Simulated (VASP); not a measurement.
CdSe:

```
Cd Se
1.0
     0.00000    3.05000    3.05000
     3.05000    0.00000    3.05000
     3.05000    3.05000    0.00000
Cd Se
1 1
Cartesian
  0.0000 0.0000 0.0000
  1.5250 1.5250 1.5250
```

| Quantity | Value |
| --- | --- |
| Program | VASP 6.6.1 |
| Task | relaxation of cell and atoms |
| Functional | LDA |
| Potentials or basis | VASP PAW LDA potentials, release 64 (Cd, Se) |
| Cutoff | 500 eV |
| k mesh | 10 × 10 × 10 |
| Occupations | gaussian, width 0.02 eV |
| Spin | no spin polarisation |

At the start: pressure -2.0 GPa; volume 28.37 Å³/atom.

Question: Where does the relaxation end?

Answer: Over 3 steps the energy falls by 6.7 meV/atom and the volume is 27.33 Å³/atom (-3.7 %); space group F-43m (No. 216, to 0.1 Å) before and after.

The path:
| step | energy change (eV) | largest force (eV/Å) | pressure (GPa) | volume (Å³) |
| --- | --- | --- | --- | --- |
| 1 | 0.0000 | 0.0000 | -1.98 | 56.75 |
| 2 | -0.0114 | 0.0000 | 0.83 | 53.91 |
| 3 | -0.0133 | 0.0000 | 0.00 | 54.66 |

Final structure:
```
Cd Se
1.0
     0.00000    3.01222    3.01222
     3.01222    0.00000    3.01222
     3.01222    3.01222    0.00000
Cd Se
1 1
Direct
  0.00000 0.00000 0.00000
  0.25000 0.25000 0.25000
```

Cost: the LDA cell relaxation behind this (2 atoms in its input) took 79 s (wall time) on one MPI rank of Intel Xeon 8481C. Launch command: `mpirun -np 1 vasp_std > vasp.out`. The host was shared with other jobs.
